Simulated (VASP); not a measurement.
Crystal: B3Pd.

```xyz
8
Lattice="0.0000 3.3817 3.3817 3.3817 0.0000 3.3817 3.3817 3.3817 0.0000" Properties=species:S:1:pos:R:3 pbc="T T T"
B     4.2272    4.2272    4.2272
B     2.5363    2.5363    4.2272
B     2.5363    4.2272    2.5363
B     4.2272    2.5363    2.5363
B     5.0726    5.0726    5.0726
B     3.3817    3.3817    3.3817
Pd    0.0000    0.0000    0.0000
Pd    1.6909    1.6909    1.6909
```

The cell was generated, and may not be a known phase.

| Property | Result |
| --- | --- |
| Program | VASP 6.6.1 |
| Task | relaxation of cell and atoms |
| Functional | PBE |
| Potentials or basis | VASP PAW PBE potentials, release 64 (B, Pd) |
| Cutoff | 500 eV |
| k mesh | 4 × 4 × 4 |
| Occupations | gaussian, width 0.2 eV |
| Spin | no spin polarisation |

At the start: pressure 36.7 GPa; volume 9.67 Å³/atom.

**Question.** How do energy, volume and symmetry change on relaxing?

**Answer.** Over 3 steps the energy falls by 238.0 meV/atom and the volume is 12.13 Å³/atom (+25.5 %); space group Fd-3m (No. 227, to 0.1 Å) before and after.

Step by step:
```
step  energy change (eV)  largest force (eV/Å)  pressure (GPa)  volume (Å³)
   1              0.0000                0.0000           36.65        77.35
   2             -1.7389                0.0000           -6.64       104.84
   3             -1.9042                0.0000            0.26        97.08
```

Final structure:
```yaml
crystal:
  lattice:
    - [0.00000, 3.64781, 3.64781]
    - [3.64781, 0.00000, 3.64781]
    - [3.64781, 3.64781, 0.00000]
  atoms:
    - { symbol: B, position: [0.62500, 0.62500, 0.62500] }
    - { symbol: B, position: [0.62500, 0.62500, 0.12500] }
    - { symbol: B, position: [0.62500, 0.12500, 0.62500] }
    - { symbol: B, position: [0.12500, 0.62500, 0.62500] }
    - { symbol: B, position: [0.75000, 0.75000, 0.75000] }
    - { symbol: B, position: [0.50000, 0.50000, 0.50000] }
    - { symbol: Pd, position: [0.00000, 0.00000, 0.00000] }
    - { symbol: Pd, position: [0.25000, 0.25000, 0.25000] }
```

Caveat: the k points lie up to 0.37 Å⁻¹ apart in the final cell, too coarse for converged energies and pressures of a metal; the volume moved by over 15 % at a fixed basis, so the end points are rough.

Cost: the PBE cell relaxation behind this (8 atoms in its input) took 39 s of wall time on one MPI rank of Intel Xeon 8481C. The command was `mpirun -np 1 vasp_std > vasp.out`. The host was shared, so the time is rough.
